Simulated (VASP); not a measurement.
Input of a VASP 6.6.1 run:

INCAR

```
  PREC = Accurate
  ENCUT = 520
  EDIFF = 1E-7
  ISMEAR = -1
  SIGMA = 0.05
  LREAL = F
  LASPH = T
  NELM = 80
  ALGO = Normal
  ISIF = 2
  LWAVE = F
  LCHARG = T
  GGA = PE
  LELF = T
  LVHAR = T
  NBANDS = 18
```

The input KPOINTS:

```
Automatic mesh
0
Gamma
  6 6 4
```

File POSCAR:

```
P
1.0
    1.6601582724     -5.6150920368      0.0000000000
    1.6601582724      5.6150920368      0.0000000000
    0.0000000000      0.0000000000      4.5441911093
P
4
Direct
    0.0944674488      0.9055325512      0.9141610962
    0.5944674488      0.4055325512      0.5858389038
    0.9055325512      0.0944674488      0.0858389038
    0.4055325512      0.5944674488      0.4141610962
```

Potentials or basis: VASP PAW PBE potentials, release 64 (P).

Command:

```bash
$ cat potpaw_PBE.64/P/POTCAR > POTCAR
$ mpirun -np 1 vasp_std > vasp.out
```

(1) Estimate the largest force.

(2) Estimate the pressure.

(3) What does it give for the band gap on the k mesh?

Results:

(1) 0.051 eV/Å.

(2) -0.3 GPa.

(3) 0.14 eV.

The PBE single point behind this (4 atoms in its input) took 2 min of wall time on one MPI rank of Intel Xeon 8259CL. The host was shared, so the time is rough.
